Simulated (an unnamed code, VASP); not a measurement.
# O: VASP beside the unnamed code

File INCAR:

```
SYSTEM = O
ALGO     = Normal         ! electronic algorithm
EDIFF    = 1E-6           ! SCF threshold, eV
ENCUT    = 520            ! plane-wave cutoff, eV
GGA      = PE             ! functional
GGA_COMPAT= .False.      
ISIF     = 2              ! what is computed and relaxed
ISMEAR   = -1             ! smearing method
LASPH    = .True.         ! aspherical terms in the spheres
LCHARG   = .False.        ! write CHGCAR
LNONCOLLINEAR= .True.         ! non-collinear magnetism
LORBIT   = 11             ! projections on sites
LORBMOM  = .True.       
LREAL    = .False.        ! projectors in reciprocal space
LSORBIT  = .True.         ! spin-orbit coupling
LWAVE    = .False.        ! write WAVECAR
MAGMOM   = 0 0 0.557 0 0 0.557 ! initial moments
NBANDS   = 24             ! bands
NELM     = 150            ! most SCF steps
PREC     = Accurate       ! precision mode
SIGMA    = 0.01           ! smearing width, eV
```

KPOINTS

```
k-points
0
Gamma
  1 1 1
  0 0 0
```

File POSCAR:

```
O
1.0
   12.0000000000      0.0000000000      0.0000000000
    0.0000000000     12.3000000000      0.0000000000
    0.0000000000      0.0000000000     12.6000000000
O
2
Direct
    0.5000000000      0.5000000000      0.4516600531
    0.5000000000      0.5000000000      0.5483399469
```

Input for the unnamed code:

```yaml
crystal:
  lattice:
    - [12.0, 0.0, 0.0]
    - [0.0, 12.3, 0.0]
    - [0.0, 0.0, 12.6]
  atoms:
    - { symbol: O, position: [0.5, 0.5, 0.4516600531], spin: 0.557, spin_axis: [0, 0, 1] }
    - { symbol: O, position: [0.5, 0.5, 0.5483399469], spin: 0.557, spin_axis: [0, 0, 1] }
hamiltonian:
  xc: pbe
  pseudopotentials:
    kind: paw_fr
    paw:
      O: "pseudopotentials/O.paw"
basis:
  ecutwfc: 420
  fft_grid_basis: typed
kpoints:
  mp_grid: { grid: [1, 1, 1], shift: [0, 0, 0] }
magnetization:
  noncollinear: true
  spin_orbit: true
scf:
  occupations: { method: fermi_dirac, width: 0.01 }
```

Alike in both runs: task single point; functional PBE; k mesh 1 × 1 × 1; occupations fermi-dirac, width 0.01 eV; non-collinear spin, spin-orbit coupling.

|  | VASP | unnamed code |
| --- | --- | --- |
| version | VASP 6.6.1 | unnamed code |
| potentials or method | VASP PAW PBE potentials, release 64 (O), cutoff 520 eV | plane waves (420 eV) with PAW, fully relativistic with spin-orbit coupling |
| valence electrons in the cell | 12 | 12 |

```tsv
	VASP	unnamed code	unnamed code less VASP
net moment per atom (μB)	1.00	1.00	0.000
```

Noted on VASP's run: the standard files for N, O and F lose accuracy on very short bonds.
